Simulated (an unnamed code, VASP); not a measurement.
## Two plane-wave programs on Si

```xyz
6
Lattice="2.3452 -3.6001 0.0000 2.3452 3.6001 0.0000 0.0000 0.0000 5.9616" Properties=species:S:1:pos:R:3 pbc="T T T"
Si    2.3452    0.0000    1.1407
Si    2.3452    0.0000    4.8209
Si    1.1726    1.8000    4.1215
Si    1.1726   -1.8000    1.8401
Si    1.1726   -1.8000    4.1215
Si    1.1726    1.8000    1.8401
```

Alike in both runs: task relaxation of cell and atoms; functional PBE; k mesh 4 × 4 × 4; occupations gaussian, width 0.1 eV; no spin polarisation.

|  | VASP | unnamed code |
| --- | --- | --- |
| version | VASP 6.6.1 | unnamed code |
| potentials or method | VASP PAW PBE potentials, release 64 (Si), cutoff 600 eV | scalar-relativistic, plane waves, PAW |
| valence electrons in the cell | 24 | 24 |

|  | VASP | unnamed code | unnamed code less VASP |
| --- | --- | --- | --- |
| gap on the k mesh at the Fermi level, each at its own relaxed structure (eV) | none | none | - |
| relaxed volume (Å³/atom) | 20.38 | 20.34 | -0.042 |
| relaxed length of the cell vector where the two differ most in proportion (Å) | 6.236 | 6.228 | -0.0076 |

A gap of «none» marks a metal or a gap that the smearing closes.

The k mesh is coarse, so the values compare programs but aren't converged. Noted on VASP's run: the volume moved by over 15 %.

Run times:

- unnamed code: 4.9 s of wall time on 1 thread of an AMD EPYC 9R45 (Zen 5), started by `dft run input.yaml --threads 1 --pin off --max-ram 2560MiB --backend cpu --events-out ev --progress --plain --runs-dir out`.

Each run was timed once on a host shared with other jobs, which can slow it. The unnamed code's time covers its whole relaxation, of 5 steps. The unnamed code was a development build. These times show the scale of the cost.
